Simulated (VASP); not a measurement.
Crystal: ZrN.

```
Zr N
1.0
     0.00000    2.30000    2.30000
     2.30000    0.00000    2.30000
     2.30000    2.30000    0.00000
Zr N
1 1
Cartesian
  2.3000 2.3000 2.3000
  0.0000 0.0000 0.0000
```

```yaml
Program: VASP 6.6.1
Task: relaxation of cell and atoms
Functional: PBEsol
Potentials_or_basis: VASP PAW PBE potentials, release 64 (Zr_sv, N)
Cutoff: 600 eV
k_mesh: 12 × 12 × 12, shifted
Occupations: methfessel-paxton, width 0.02 eV
Spin: no spin polarisation
```

At the start: pressure -7.6 GPa; volume 12.17 Å³/atom.

**Question.** How do energy, volume and symmetry change on relaxing?

**Answer.** Over 3 steps the energy falls by 8.9 meV/atom and the volume is 11.81 Å³/atom (-2.9 %); space group Fm-3m (No. 225, to 0.1 Å) before and after.

The path:
| step | energy change (eV) | largest force (eV/Å) | pressure (GPa) | volume (Å³) |
| --- | --- | --- | --- | --- |
| 1 | 0.0000 | 0.0000 | -7.64 | 24.33 |
| 2 | 0.0444 | 0.0000 | 16.62 | 22.35 |
| 3 | -0.0178 | 0.0000 | -0.13 | 23.62 |

Final structure:
```xyz
2
Lattice="0.0000 2.2773 2.2773 2.2773 0.0000 2.2773 2.2773 2.2773 0.0000" Properties=species:S:1:pos:R:3 pbc="T T T"
Zr    2.2773    2.2773    2.2773
N     2.2773    0.0000    2.2773
```

Caveat: the PAW data sets were made with another functional, which shifts forces and pressure a little; an odd number of electrons without spin polarisation forces a metal; a magnetic or distorted state may lie lower.

Cost: the PBEsol cell relaxation behind this (2 atoms in its input) took 46 min of wall time on one MPI rank of virtual AMD Turin. Command: `mpirun -np 1 vasp_std > vasp.out`. The host was shared with other jobs.
